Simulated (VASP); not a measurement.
## AlNi: single point with r2SCAN+rVV10

AlNi:

```
CELL_PARAMETERS angstrom
2.85729 0.00000 0.00000
0.00000 2.85729 0.00000
0.00000 0.00000 2.85729
ATOMIC_POSITIONS crystal
Ni 0.00000 0.00000 0.00000
Al 0.50000 0.50000 0.50000
```

```yaml
Program: VASP 6.6.1
Task: single point
Functional: r2SCAN
Dispersion: rVV10
Potentials_or_basis: VASP PAW PBE potentials, release 64 (Ni, Al)
Cutoff: 660 eV
k_mesh: 14 × 14 × 14
Occupations: gaussian, width 0.1 eV
Spin: no spin polarisation
```

The pressure is -0.1 GPa and the band gap on the k mesh is zero (an odd number of electrons rules out a gap without spin polarisation).

Levels at points of the mesh, in eV from the Fermi level:
| k point | band 5 | band 6 | band 7 | band 8 | band 9 | band 10 |
| --- | --- | --- | --- | --- | --- | --- |
| (0.00, 0.00, 0.00) | -1.62 | -1.62 | 6.03 | 6.03 | 6.03 | 8.50 |
| (0.50, 0.00, 0.00) | -2.37 | -1.53 | -0.63 | 8.70 | 10.71 | 10.71 |
| (0.50, 0.50, 0.00) | -2.20 | -2.20 | -1.03 | 1.66 | 2.86 | 13.60 |
| (0.50, 0.50, 0.50) | -1.00 | 2.04 | 2.04 | 2.04 | 4.73 | 4.77 |

It used 130 s of CPU time on 1 thread of Intel Xeon 8481C, with other jobs on the host.

Caveat: the PAW data sets were made with another functional, which shifts forces and pressure a little. Spin polarisation is off, so any magnetic state and its effect on volume and gap are missing.
